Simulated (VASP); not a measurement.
# WSe3 (P4/nmm) in VASP: notebook

The runs below take WSe3 through single point, with PBE.

All numbers are computed with VASP 6.6.1; they aren't measurements. Logs are shortened: lines on timing, memory, paths and dates and some standing lists are left out, and cuts for length are marked.

## (1) The cell of the first run

The structure is tetragonal, space group P4/nmm (No. 129). The conventional cell has a = 6.993 Å, b = 6.993 Å, c = 5.189 Å, α = 90.00°, β = 90.00°, γ = 90.00°. W (site symmetry 4mm) has 6 Se at 2.28 to 2.91 Å within 3.0 Å. Within 3.3 Å of Se (site symmetry 2/m) lie 2 W at 2.50 Å. Within 3.0 Å of Se (site symmetry 4mm) lie 2 W at 2.28 to 2.91 Å.

The cell was generated, and may not be a known phase.

## (2) Single point, PBE, collinear spin, zero start

INCAR

```
PREC     = Accurate       # precision mode
ENCUT    = 520            # plane-wave cutoff, eV
EDIFF    = 1E-7           # SCF threshold, eV
ISMEAR   = 0              # smearing method
SIGMA    = 0.1            # smearing width, eV
LREAL    = F              # projectors in reciprocal space
LASPH    = T              # aspherical terms in the spheres
NELM     = 150            # most SCF steps
ALGO     = Normal         # electronic algorithm
ISIF     = 2              # what is computed and relaxed
LWAVE    = F              # write WAVECAR
LCHARG   = T              # write CHGCAR
ISPIN    = 2              # spin polarisation
MAGMOM   = 0 0 0 0 0 0 0 0 # initial moments
LORBIT   = 11             # projections on sites
LMAXMIX  = 4              # l up to which the mixer works
GGA      = PE             # functional
LELF     = T              # ELF
LVHAR    = T            
NBANDS   = 46             # bands
```

KPOINTS

```
Automatic mesh
0
Gamma
  4 4 4
```

POSCAR

```
WSe3
1.0
    6.9934615300      0.0000000000      0.0000000000
    0.0000000000      6.9934615300      0.0000000000
    0.0000000000      0.0000000000      5.1890160900
W Se
2 6
Direct
    0.5000000000      0.0000000000      0.9336000100
    0.0000000000      0.5000000000      0.0663999900
    0.2500000000      0.7500000000      0.0000000000
    0.7500000000      0.7500000000      0.0000000000
    0.7500000000      0.2500000000      0.0000000000
    0.2500000000      0.2500000000      0.0000000000
    0.5000000000      0.0000000000      0.4939999900
    0.0000000000      0.5000000000      0.5060000100
```

Potentials or basis: VASP PAW PBE potentials, release 64 (W_sv, Se).

Command:

```
> cat potpaw_PBE.64/W_sv/POTCAR potpaw_PBE.64/Se/POTCAR > POTCAR
> mpirun -np 1 vasp_std > vasp.out
```

OUTCAR:

```text
PREC = Accurate
   ENCUT = 520
   EDIFF = 1E-7
   ISMEAR = 0
   LREAL = F
   LASPH = T
   NELM = 150
   ISIF = 2
   ISPIN = 2
   LORBIT = 11
   GGA = PE

 ion  position               nearest neighbor table
   1  0.500  0.000  0.934-   7 2.28   4 2.50   5 2.50   6 2.50   3 2.50   7 2.91
   2  0.000  0.500  0.066-   8 2.28   4 2.50   5 2.50   6 2.50   3 2.50   8 2.91
   3  0.250  0.750  0.000-   1 2.50   2 2.50
   4  0.750  0.750  0.000-   1 2.50   2 2.50
   5  0.750  0.250  0.000-   1 2.50   2 2.50
   6  0.250  0.250  0.000-   1 2.50   2 2.50
   7  0.500  0.000  0.494-   1 2.28   1 2.91
   8  0.000  0.500  0.506-   2 2.28   2 2.91

  LATTYP: Found a simple tetragonal cell.
 ALAT       =     6.9934615300
 C/A-ratio  =     0.7419810730

  Lattice vectors:

 A1 = (   6.9934615300,   0.0000000000,   0.0000000000)
 A2 = (   0.0000000000,   6.9934615300,   0.0000000000)
 A3 = (   0.0000000000,   0.0000000000,   5.1890160900)

Analysis of symmetry for initial positions (statically):
=====================================================================
 Subroutine PRICEL returns:
 Original cell was already a primitive cell.

 Routine SETGRP: Setting up the symmetry group for a
 simple tetragonal supercell.

 Subroutine GETGRP returns: Found 16 space group operations
 (whereof  8 operations were pure point group operations)
 out of a pool of 16 trial point group operations.

The static configuration has the point symmetry D_2d.
 The point group associated with its full space group is D_4h.

Analysis of symmetry for dynamics (positions and initial velocities):
=====================================================================
 Subroutine PRICEL returns:
 Original cell was already a primitive cell.

 Routine SETGRP: Setting up the symmetry group for a
 simple tetragonal supercell.

 Subroutine GETGRP returns: Found 16 space group operations
 (whereof  8 operations were pure point group operations)
 out of a pool of 16 trial point group operations.

The dynamic configuration has the point symmetry D_2d.
 The point group associated with its full space group is D_4h.

Analysis of structural, dynamic, and magnetic symmetry:
=====================================================================
 Subroutine PRICEL returns:
 Original cell was already a primitive cell.

 Routine SETGRP: Setting up the symmetry group for a
 simple tetragonal supercell.

 Subroutine GETGRP returns: Found 16 space group operations
[... 153 lines left out ...]
  ---------------------------------------------------
  ext. energy  EPLUGINS =         0.00000000
  ---------------------------------------------------
  free energy    TOTEN  =       -45.28605625 eV

  energy without entropy =      -45.26127248  energy(sigma->0) =      -45.27366436

 E-fermi :   1.8867     XC(G=0):  -8.1545

 val. band max:        1.8400016212   @ k =   0.5000   0.2500   0.0000
 cond. band min:       1.9017609377   @ k =   0.5000   0.2500   0.5000
 fundamental gap:      0.0617593165
 Fermi energy:         1.8866526652

 spin component 1

 k-point     1 :       0.0000    0.0000    0.0000
  band No.  band energies     occupation
      1     -73.3076      1.00000
      2     -73.3075      1.00000
      3     -37.5149      1.00000
      4     -37.5146      1.00000
      5     -37.4934      1.00000
      6     -37.4934      1.00000
[... 835 lines left out ...]
     43       8.6598      0.00000
     44       8.6598      0.00000
 Fermi energy:         1.8866526652

 spin component 2

 k-point     1 :       0.0000    0.0000    0.0000
  band No.  band energies     occupation
      1     -73.3076      1.00000
      2     -73.3075      1.00000
      3     -37.5149      1.00000
      4     -37.5146      1.00000
      5     -37.4934      1.00000
      6     -37.4934      1.00000
[... 835 lines left out ...]
     43       8.6598      0.00000
     44       8.6598      0.00000
 [bands above 44 left out]

------------------------ aborting loop because EDIFF is reached ----------------------------------------

  FORCE on cell =-STRESS in cart. coord.  units (eV):
  Direction    XX          YY          ZZ          XY          YZ          ZX
  --------------------------------------------------------------------------------------
  -------------------------------------------------------------------------------------
  Total       -3.4891041     -3.4891041      2.3967533      0.0000000     -0.0000000      0.0000000
  in kB      -22.0269877    -22.0269877     15.1308914      0.0000000     -0.0000000      0.0000000
  external PRESSURE =      -9.6410280 kB  Pullay stress =       0.0000000 kB

 VOLUME and BASIS-vectors are now :
 -----------------------------------------------------------------------------
  energy-cutoff  :      520.00
  volume of cell :      253.79
      direct lattice vectors                 reciprocal lattice vectors
     6.993461530  0.000000000  0.000000000     0.142990706  0.000000000  0.000000000
     0.000000000  6.993461530  0.000000000     0.000000000  0.142990706  0.000000000
     0.000000000  0.000000000  5.189016090     0.000000000  0.000000000  0.192714762

 POSITION                                       TOTAL-FORCE (eV/Angst)
 -----------------------------------------------------------------------------------
      3.49673      0.00000      4.84447        -0.000000      0.000000      0.446227
      0.00000      3.49673      0.34455        -0.000000      0.000000     -0.446227
      1.74837      5.24510      0.00000         0.000000     -0.000000      0.000000
      5.24510      5.24510      0.00000         0.000000      0.000000      0.000000
      5.24510      1.74837      0.00000         0.000000      0.000000      0.000000
      1.74837      1.74837      0.00000         0.000000      0.000000      0.000000
      3.49673      0.00000      2.56337        -0.000000      0.000000     -0.683976
      0.00000      3.49673      2.62564        -0.000000      0.000000      0.683976
 -----------------------------------------------------------------------------------
    total drift:                                0.000000      0.000000      0.000000

  FREE ENERGIE OF THE ION-ELECTRON SYSTEM (eV)
  ---------------------------------------------------
  free  energy   TOTEN  =       -45.2860562488 eV

  energy  without entropy=      -45.2612724776  energy(sigma->0) =      -45.27366436

 total charge

# of ion       s       p       d       tot
------------------------------------------
    1        2.334   6.249   3.299  11.881
    2        2.334   6.249   3.299  11.881
    3        1.458   2.333   0.035   3.826
    4        1.458   2.333   0.035   3.826
    5        1.458   2.333   0.035   3.826
    6        1.458   2.333   0.035   3.826
    7        1.479   2.315   0.043   3.836
    8        1.479   2.315   0.043   3.836
--------------------------------------------------
tot         13.458  26.458   6.822  46.739

 magnetization (x)

# of ion       s       p       d       tot
------------------------------------------
    1        0.000   0.000   0.000   0.000
    2        0.000   0.000   0.000   0.000
    3       -0.000  -0.000   0.000  -0.000
    4       -0.000  -0.000   0.000  -0.000
    5       -0.000  -0.000   0.000  -0.000
    6       -0.000  -0.000   0.000  -0.000
    7       -0.000  -0.000  -0.000  -0.000
    8       -0.000  -0.000  -0.000  -0.000
--------------------------------------------------
tot         -0.000  -0.000   0.000  -0.000
```

OSZICAR:

```text
N       E                     dE             d eps       ncg     rms          rms(c)
DAV:   1     0.529751718589E+03    0.52975E+03   -0.31292E+04  3664   0.123E+03
DAV:   2    -0.105433654010E+02   -0.54030E+03   -0.51575E+03  4096   0.296E+02
DAV:   3    -0.493686550740E+02   -0.38825E+02   -0.37715E+02  4022   0.769E+01
DAV:   4    -0.502781602556E+02   -0.90951E+00   -0.90655E+00  3888   0.125E+01
DAV:   5    -0.502931155878E+02   -0.14955E-01   -0.14951E-01  3966   0.174E+00    0.292E+01
DAV:   6    -0.484256359596E+02    0.18675E+01   -0.16511E+01  3650   0.241E+01    0.119E+01
DAV:   7    -0.457796780849E+02    0.26460E+01   -0.10939E+01  3534   0.175E+01    0.967E+00
DAV:   8    -0.452936521535E+02    0.48603E+00   -0.10094E+00  3530   0.579E+00    0.188E+00
DAV:   9    -0.452890897802E+02    0.45624E-02   -0.98111E-02  3684   0.130E+00    0.642E-01
DAV:  10    -0.452860969098E+02    0.29929E-02   -0.10069E-02  3710   0.578E-01    0.317E-01
DAV:  11    -0.452860472458E+02    0.49664E-04   -0.16149E-03  3608   0.229E-01    0.860E-02
DAV:  12    -0.452860324441E+02    0.14802E-04   -0.20393E-04  3682   0.812E-02    0.215E-02
DAV:  13    -0.452860545208E+02   -0.22077E-04   -0.50082E-05  3624   0.356E-02    0.148E-02
DAV:  14    -0.452860564665E+02   -0.19457E-05   -0.46361E-06  3710   0.113E-02    0.747E-03
DAV:  15    -0.452860564189E+02    0.47649E-07   -0.14853E-06  3554   0.664E-03    0.356E-03
DAV:  16    -0.452860562524E+02    0.16645E-06   -0.23092E-07  2916   0.268E-03    0.143E-03
DAV:  17    -0.452860562488E+02    0.35898E-08   -0.11365E-07  2666   0.194E-03
   1 F= -.45286056E+02 E0= -.45273664E+02  d E =-.247838E-01  mag=    -0.0000
```

stdout:

```text
POSCAR found type information on POSCAR W Se
 POSCAR found :  2 types and       8 ions
 scaLAPACK will be used
 LDA part: xc-table for (Slater+PW92), standard interpolation
 POSCAR, INCAR and KPOINTS ok, starting setup
 FFT: planning ... GRIDC
 FFT: planning ... GRID_SOFT
 FFT: planning ... GRID
 WAVECAR not read
 entering main loop
```

Run time: 4.4 min. Hardware: 1 thread of AMD EPYC 9R45 (Zen 5), shared host; peak memory 0.56 GiB.

Results:

```yaml
Free_energy: -45.2861 eV
Pressure: -1.0 GPa
Largest_force: 0.684 eV/Å
Band_gap_on_the_k_mesh: zero (filled and empty bands overlap)
Net_moment: 0.00 μB per cell
Valence_electrons_inside_the_program's_atomic_spheres: W 11.88; Se 3.83, 3.84 (each value once)
```

Forces on the atoms (eV/Å):
```
W    0.000  0.000  0.446
W    0.000  0.000 -0.446
Se   0.000  0.000  0.000
Se   0.000  0.000  0.000
Se   0.000  0.000  0.000
Se   0.000  0.000  0.000
Se   0.000  0.000 -0.684
Se   0.000  0.000  0.684
```

Stress tensor (GPa, compression positive):
```
-2.20  0.00  0.00
 0.00 -2.20  0.00
 0.00  0.00  1.51
```

Caveat: spin-orbit coupling is left out, which moves the levels of the heavy elements.

## (3) Single point, PBE

This run uses another cell than the first one, of 37.98 Å³/atom.

INCAR

```
SYSTEM = WSe3
PREC     = Accurate       ! precision mode
ENCUT    = 520            ! plane-wave cutoff, eV
EDIFF    = 1E-7           ! SCF threshold, eV
ISMEAR   = 0              ! smearing method
SIGMA    = 0.1            ! smearing width, eV
LREAL    = .FALSE.        ! projectors in reciprocal space
LASPH    = .TRUE.         ! aspherical terms in the spheres
NELM     = 80             ! most SCF steps
ALGO     = Normal         ! electronic algorithm
ISIF     = 2              ! what is computed and relaxed
LWAVE    = .FALSE.        ! write WAVECAR
LCHARG   = .TRUE.         ! write CHGCAR
GGA      = PE             ! functional
LELF     = .TRUE.         ! ELF
LVHAR    = .TRUE.       
NBANDS   = 42             ! bands
```

KPOINTS

```
regular mesh
0
G
  6 6 8
  0 0 0
```

POSCAR

```
WSe3
1.0
    6.7026842934      0.0000000000      0.0000000000
    0.0000000000      6.7026842934      0.0000000000
    0.0000000000      0.0000000000      6.7632204274
W Se
2 6
Direct
    0.5000000000      0.0000000000      0.9064642148
    0.0000000000      0.5000000000      0.0935357852
    0.2500000000      0.7500000000      0.0000000000
    0.7500000000      0.7500000000      0.0000000000
    0.7500000000      0.2500000000      0.0000000000
    0.2500000000      0.2500000000      0.0000000000
    0.5000000000      0.0000000000      0.5716004050
    0.0000000000      0.5000000000      0.4283995950
```

Potentials or basis: VASP PAW PBE potentials, release 64 (W_sv, Se).

Command:

```
> cat potpaw_PBE.64/W_sv/POTCAR potpaw_PBE.64/Se/POTCAR > POTCAR
> mpirun -np 1 vasp_std > vasp.out
```

Run time: 6.1 min. Hardware: 1 thread of AMD EPYC 9R45 (Zen 5), shared host; peak memory 0.64 GiB.

Results (log left out):

* Free energy: -45.8008 eV
* Pressure: 0.1 GPa
* Largest force: 0.036 eV/Å
* Band gap on the k mesh: zero (bands 32 and 33 overlap by 0.06 eV)

Forces in eV/Å, atoms in the order of the input:
```
W    0.000  0.000  0.020
W    0.000  0.000 -0.020
Se   0.000  0.000  0.000
Se   0.000  0.000  0.000
Se   0.000  0.000  0.000
Se   0.000  0.000  0.000
Se   0.000  0.000 -0.036
Se   0.000  0.000  0.036
```

Levels at points of the mesh, in eV from the Fermi level:
```
           k point  band 28  band 29  band 30  band 31  band 32  band 33  band 34  band 35  band 36  band 37
(0.00, 0.00, 0.00)    -1.19    -1.19    -0.86    -0.65    -0.65    -0.07     0.26     0.26     0.43     0.75
(0.50, 0.00, 0.00)    -2.12    -1.39    -1.39    -0.41    -0.41     0.38     0.38     0.60     0.60     1.27
(0.50, 0.50, 0.00)    -2.57    -2.13    -2.13    -1.12    -1.12     0.29     0.29     0.75     0.75     1.30
(0.00, 0.00, 0.50)    -0.99    -0.99    -0.89    -0.69    -0.69     0.42     0.45     0.56     0.56     0.75
(0.50, 0.00, 0.50)    -1.75    -1.11    -1.11    -0.37    -0.37     0.38     0.38     0.73     0.73     1.03
(0.50, 0.50, 0.50)    -2.15    -2.11    -2.11    -0.98    -0.98     0.63     0.63     0.78     0.78     1.30
```

Caveat: spin-orbit coupling is left out, which moves the levels of the heavy elements.

The gap in the log of VASP goes by the Fermi energy; the results here count the filled bands.